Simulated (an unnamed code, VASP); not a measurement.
TaBr in VASP and in the unnamed code

INCAR

```
ALGO = Normal
EDIFF = 1E-6
ENCUT = 500
GGA = PE
GGA_COMPAT = F
ISIF = 2
ISMEAR = 0
LASPH = T
LCHARG = F
LREAL = F
LWAVE = F
NBANDS = 16
NELM = 120
PREC = Accurate
SIGMA = 0.1
```

File KPOINTS:

```
k-points
0
Gamma
  4 4 4
```

File POSCAR:

```
TaBr
1.0
    3.7988968700      0.0000000000      0.0000000000
    0.0000000000      3.7988968700      0.0000000000
    0.0000000000      0.0000000000      4.3657737500
Ta Br
1 1
Direct
    0.5000000000      0.5000000000      0.0000000000
    0.0000000000      0.0000000000      0.0000000000
```

Input for the unnamed code:

```yaml
crystal:
  lattice:
    - [3.79889687, 0.0, 0.0]
    - [0.0, 3.79889687, 0.0]
    - [0.0, 0.0, 4.36577375]
  atoms:
    - { symbol: Ta, position: [0.5, 0.5, 0.0] }
    - { symbol: Br, position: [0.0, 0.0, 0.0] }
basis:
  ecutwfc: 420
kpoints:
  mp_grid: { grid: [4, 4, 4] }
hamiltonian:
  xc: pbe
scf:
  occupations: { method: gaussian, width: 0.1 }
  lower_state_search: "off"
output:
  forces: true
  stress: true
  eigenvalues: true
```

Alike in both runs: task single point; functional PBE; k mesh 4 × 4 × 4; occupations gaussian, width 0.1 eV; no spin polarisation.

|  | VASP | unnamed code |
| --- | --- | --- |
| version | VASP 6.6.1 | unnamed code |
| potentials or method | VASP PAW PBE potentials, release 64 (Ta_pv, Br) | scalar-relativistic, plane waves, PAW |
| plane-wave cutoff (eV) | 500 | 420 |
| valence electrons in the cell | 18 | 20 |

|  | VASP | unnamed code | unnamed code less VASP |
| --- | --- | --- | --- |
| gap on the k mesh at the Fermi level (eV) | none | none | - |
| pressure (GPa) | -6.2 | -6.3 | -0.07 |
| traceless stress, the component that is largest in VASP (GPa) | -1.84 | -1.79 | +0.054 |

A gap of «none» marks a metal or a gap that the smearing closes. The functional is the same, so the differences come from potentials, cutoffs and numerics. VASP's potentials hold 18 valence electrons a cell and the unnamed code's 20, so a difference there can come from the potentials and not from the codes.

The k mesh is coarse, so the values compare programs but aren't converged. Neither program's run includes spin-orbit coupling.

Time and hardware:

- unnamed code: 0.74 s of wall time on 1 thread of an Intel Xeon 6975P-C (Granite Rapids), started by `dft run input.yaml --threads 1 --pin off --max-ram 2560MiB --backend cpu --events-out ev --progress --plain --runs-dir out`.

Each time is that of a single run on a shared host, so it is rough. A time includes anything else that the run computed. The unnamed code was a development build. These times show the scale of the cost.
